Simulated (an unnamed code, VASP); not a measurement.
In3Sb in VASP and in the unnamed code

INCAR

```
  ALGO = Fast
  EDIFF = 1E-7
  ENCUT = 520
  GGA = PS
  ISIF = 2
  ISMEAR = 0
  LASPH = True
  LCHARG = True
  LELF = True
  LREAL = False
  LVHAR = True
  LWAVE = False
  NBANDS = 30
  NELM = 60
  PREC = Accurate
  SIGMA = 0.5
```

File KPOINTS:

```
k-points
0
Gamma
  10 10 10
```

The input POSCAR:

```
In3Sb
1.0
    4.8369620000      0.0000000000      0.0000000000
    0.0000000000      4.8369620000      0.0000000000
    0.0000000000      0.0000000000      4.8369620000
In Sb
3 1
Direct
    0.5000000000      0.5000000000      0.0000000000
    0.5000000000      0.0000000000      0.5000000000
    0.0000000000      0.5000000000      0.5000000000
    0.0000000000      0.0000000000      0.0000000000
```

Input for the unnamed code:

```yaml
crystal:
  lattice:
    - [4.836962, 0.0, 0.0]
    - [0.0, 4.836962, 0.0]
    - [0.0, 0.0, 4.836962]
  atoms:
    - { symbol: In, position: [0.5, 0.5, 0.0] }
    - { symbol: In, position: [0.5, 0.0, 0.5] }
    - { symbol: In, position: [0.0, 0.5, 0.5] }
    - { symbol: Sb, position: [0.0, 0.0, 0.0] }
basis:
  ecutwfc: 420
kpoints:
  mp_grid: { grid: [10, 10, 10] }
hamiltonian:
  xc: pbesol
scf:
  occupations: { method: gaussian, width: 0.5 }
output:
  forces: true
  stress: true
  eigenvalues: true
```

Alike in both runs: task single point; functional PBEsol; k mesh 10 × 10 × 10; occupations gaussian, width 0.5 eV; no spin polarisation.

|  | VASP | unnamed code |
| --- | --- | --- |
| version | VASP 6.6.1 | unnamed code |
| potentials or method | VASP PAW PBE potentials, release 64 (In_d, Sb) | scalar-relativistic, plane waves, PAW |
| plane-wave cutoff (eV) | 520 | 420 |
| valence electrons in the cell | 44 | 54 |

```tsv
	VASP	unnamed code	unnamed code less VASP
gap on the k mesh at the Fermi level (eV)	none	none	-
pressure (GPa)	-2.7	-2.7	+0.04
```

VASP's potentials were made for PBE, not for PBEsol. A gap of «none» marks a metal or a gap that the smearing closes. VASP's potentials hold 44 valence electrons a cell and the unnamed code's 54, so a difference there can come from the potentials and not from the codes.

Neither program's run includes spin-orbit coupling.

How long it took:

- unnamed code: 11 s of wall time on 1 thread of an Intel Xeon at 2.7 GHz, started by `dft run input.yaml --threads 1 --pin off --max-ram 2560MiB --backend cpu --events-out ev --progress --plain --runs-dir out`.

Each time is that of a single run on a host shared with other jobs, which can slow it. A run may also have computed things that aren't shown. The unnamed code was a development build. These times show the scale of the cost.
